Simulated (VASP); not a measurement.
Set up this calculation in VASP 6.6.1, as the native input.

- Task: single point
- Functional: PBE
- Potentials or basis: VASP PAW PBE potentials, release 64 (Cu)
- Cutoff: 600 eV
- k mesh: 13 × 13 × 13
- Occupations: gaussian, width 0.014 eV
- Spin: no spin polarisation
- Dipole correction: no
- Further INCAR settings: ALGO = Normal; EDIFF = 1e-06; NBANDS = 12

The structure of Cu lies in POSCAR:

```
Cu
1.0
    0.0000000000      1.8075000000      1.8075000000
    1.8075000000      0.0000000000      1.8075000000
    1.8075000000      1.8075000000      0.0000000000
Cu
1
Direct
    0.0000000000      0.0000000000      0.0000000000
```

These files were run (other wordings do the same):

INCAR

```
PREC = Accurate ; ENCUT = 600
EDIFF = 1E-6 ; ISMEAR = 0
SIGMA = 0.014 ; LREAL = False
LASPH = True ; NELM = 120
ALGO = Normal ; ISIF = 2
LWAVE = False ; LCHARG = True
GGA = PE ; LELF = True
LVHAR = True ; NBANDS = 12
GGA_COMPAT = False
```

KPOINTS

```
regular mesh
0
Gamma
  13 13 13
```

Potentials or basis: VASP PAW PBE potentials, release 64 (Cu).

Run with:

```bash
$ cat potpaw_PBE.64/Cu/POTCAR > POTCAR
$ mpirun -np 1 vasp_std > vasp.out
```

It gave:

```json
{"Pressure": "2.3 GPa", "Band gap on the k mesh": "zero (an odd number of electrons rules out a gap without spin polarisation)"}
```

Wall time 9.8 s on 1 thread of Intel Xeon 8259CL, with other jobs on the host, peak memory 0.13 GiB.
